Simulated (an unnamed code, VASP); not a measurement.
Na4IN: VASP beside the unnamed code

```
Na I N
1.0
     6.04625    0.00000    0.00000
     0.00000    6.04625    0.00000
     0.00000    0.00000    6.04625
Na I N
4 1 1
Direct
  0.20878 0.20878 0.79122
  0.20878 0.79122 0.20878
  0.79122 0.20878 0.20878
  0.79122 0.79122 0.79122
  0.50000 0.50000 0.50000
  0.00000 0.00000 0.00000
```

Change from the starting cell: species swapped into the H4NCl type (P-43m, No. 215).

Alike in both runs: functional PBE; k mesh 3 × 3 × 3; occupations gaussian, width 0.15 eV; no spin polarisation.

The unnamed code relaxed the structure, and its values are those at the end. VASP's run is a single point on that final structure, the one shown.

```csv
,VASP,unnamed code
version,VASP 6.6.1,unnamed code
potentials or method,"VASP PAW PBE potentials, release 64 (Na_pv, I, N), cutoff 600 eV","scalar-relativistic, plane waves, PAW"
valence electrons in the cell,40,58
```

```csv
,VASP,unnamed code,unnamed code less VASP
gap on the k mesh at the Fermi level (eV),none,none,-
pressure (GPa),0.5,0.5,-0.04
rms of the force components (eV/Å),0.036,0.022,-0.0141
```

A gap of «none» marks a metal or a gap that the smearing closes. VASP's potentials hold 40 valence electrons a cell and the unnamed code's 58, so a difference there can come from the potentials and not from the codes.

Neither program's run includes spin-orbit coupling.

Cost of the runs:

- unnamed code: 15 s of wall time on 1 thread of an AMD EPYC 9R45 (Zen 5), started by `dft run input.yaml --threads 1 --pin off --max-ram 2560MiB --backend cpu --events-out ev --progress --plain --runs-dir out`.

Each run was timed once on a host shared with other jobs, which can slow it. The unnamed code's time covers its whole relaxation, of 11 steps. The unnamed code was a development build.
